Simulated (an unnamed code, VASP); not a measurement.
# Tl2CuO4 in VASP and in the unnamed code

INCAR

```
SYSTEM = Tl2CuO4
PREC = Accurate ; ENCUT = 520
EDIFF = 1E-7 ; ISMEAR = -1
SIGMA = 0.05 ; LREAL = .FALSE.
LASPH = .TRUE. ; NELM = 60
ALGO = Normal ; ISIF = 2
LWAVE = .FALSE. ; LCHARG = .FALSE.
GGA = PE ; NBANDS = 40
```

KPOINTS

```
Automatic mesh
0
G
  10 10 10
  0 0 0
```

Contents of POSCAR:

```
Tl2CuO4
1.0
   -1.9927903235      1.9927903235      6.0119754416
    1.9927903235     -1.9927903235      6.0119754416
    1.9927903235      1.9927903235     -6.0119754416
Tl Cu O
2 1 4
Direct
    0.3493790000      0.3493790000      0.0000000000
    0.6506210000      0.6506210000      0.0000000000
    0.0000000000      0.0000000000      0.0000000000
    0.0000000000      0.5000000000      0.5000000000
    0.5000000000      0.0000000000      0.5000000000
    0.2500000000      0.7500000000      0.5000000000
    0.7500000000      0.2500000000      0.5000000000
```

The input input.yaml:

```yaml
crystal:
  lattice:
    - [-1.9927903235, 1.9927903235, 6.0119754416]
    - [1.9927903235, -1.9927903235, 6.0119754416]
    - [1.9927903235, 1.9927903235, -6.0119754416]
  atoms:
    - { symbol: Tl, position: [0.349379, 0.349379, 0.0] }
    - { symbol: Tl, position: [0.650621, 0.650621, 0.0] }
    - { symbol: Cu, position: [0.0, 0.0, 0.0] }
    - { symbol: O, position: [0.0, 0.5, 0.5] }
    - { symbol: O, position: [0.5, 0.0, 0.5] }
    - { symbol: O, position: [0.25, 0.75, 0.5] }
    - { symbol: O, position: [0.75, 0.25, 0.5] }
hamiltonian:
  xc: pbe
  pseudopotentials: { kind: paw }
kpoints:
  mp_grid: { grid: [10, 10, 10] }
scf:
  occupations: { method: fermi_dirac, width: 0.05 }
output:
  forces: true
  stress: true
  eigenvalues: true
  write_density: true
  write_potential: true
  elf: true
  volumetric_format: npy
```

Alike in both runs: task single point; functional PBE; k mesh 10 × 10 × 10; occupations fermi-dirac, width 0.05 eV; no spin polarisation.

```csv
,VASP,unnamed code
version,VASP 6.6.1,unnamed code
potentials or method,"VASP PAW PBE potentials, release 64 (Tl_d, Cu, O)",unnamed-code PAW
plane-wave cutoff (eV),520,420
valence electrons in the cell,61,69
```

```csv
,VASP,unnamed code,unnamed code less VASP
gap on the k mesh at the Fermi level (eV),none,none,-
pressure (GPa),-4.5,-4.7,-0.23
"traceless stress, the component that is largest in VASP (GPa)",1.73,2.00,+0.264
rms of the force components (eV/Å),0.075,0.084,+0.0091
```

Atom by atom the forces differ by 0.009 eV/Å (rms over components). A gap of «none» marks a metal or a gap that the smearing closes. VASP's potentials hold 61 valence electrons a cell and the unnamed code's 69, so a difference there can come from the potentials and not from the codes.

Neither program's run includes spin-orbit coupling.

How long it took:

|  | VASP | unnamed code |
| --- | --- | --- |
| wall time | not given | 14 s |
| run on | 1 core | 4 threads |
| processor | Intel Xeon 6975P-C (Granite Rapids) | Arm Neoverse N1 |
| launch command | `mpirun -np 1 vasp_std > vasp.out` | `dft run input.yaml --threads 4 --pin off --max-ram 10240MiB --backend cpu --events-out ev --progress --plain --runs-dir out` |

Each time is that of a single run on a shared host, so it is rough. A time includes anything else that the run computed. The unnamed code was a development build. These times show the scale of the cost.
